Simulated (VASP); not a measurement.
Here is a VASP 6.6.1 calculation.

POSCAR

```
P
1.0
    2.0369286732      0.0000000000      0.0000000000
    0.0000000000      2.0369286732      0.0000000000
    0.0000000000      0.0000000000      2.0369286732
P
1
Direct
    0.0000000000      0.0000000000      0.0000000000
```

File INCAR.step1:

```
PREC = Accurate ; ENCUT = 550
ISMEAR = 0 ; SIGMA = 0.1
LREAL = F ; LASPH = T
NELM = 120 ; NBANDS = 8
GGA = PE ; ALGO = Normal
EDIFF = 1E-5 ; LWAVE = T
LCHARG = F ; GGA_COMPAT = F
```

Contents of INCAR.step2:

```
PREC = Accurate ; ENCUT = 550
EDIFF = 1E-6 ; ISMEAR = 0
SIGMA = 0.1 ; LREAL = F
LASPH = T ; NELM = 120
ALGO = Normal ; ISIF = 2
LWAVE = F ; LCHARG = F
METAGGA = R2SCAN ; LMIXTAU = T
LUSE_VDW = T ; IVDW_NL = 2
BPARAM = 11.95 ; CPARAM = 0.0093
NBANDS = 8 ; ISTART = 1
GGA_COMPAT = F
```

File KPOINTS:

```
regular mesh
0
Gamma
  20 20 20
```

Potentials or basis: VASP PAW PBE potentials, release 64 (P).

Run with:

```sh
$ cat potpaw_PBE.64/P/POTCAR > POTCAR
$ cp INCAR.step1 INCAR
$ mpirun -np 1 vasp_std > vasp.out
$ cp INCAR.step2 INCAR
$ mpirun -np 1 vasp_std > vasp.out
```

Problem. What does it give for the band gap on the k mesh?

Solution. Zero (an odd number of electrons rules out a gap without spin polarisation).

Problem. Estimate the pressure.

Solution. 197.1 GPa.

Caveat: the cell stands under pressure; the PAW data sets were made with another functional, which shifts forces and pressure a little; an odd number of electrons without spin polarisation forces a metal; a magnetic or distorted state may lie lower.

Run time: the VASP run behind this needed 46 s on one MPI rank of Intel Xeon 8259CL. The host was shared with other jobs.
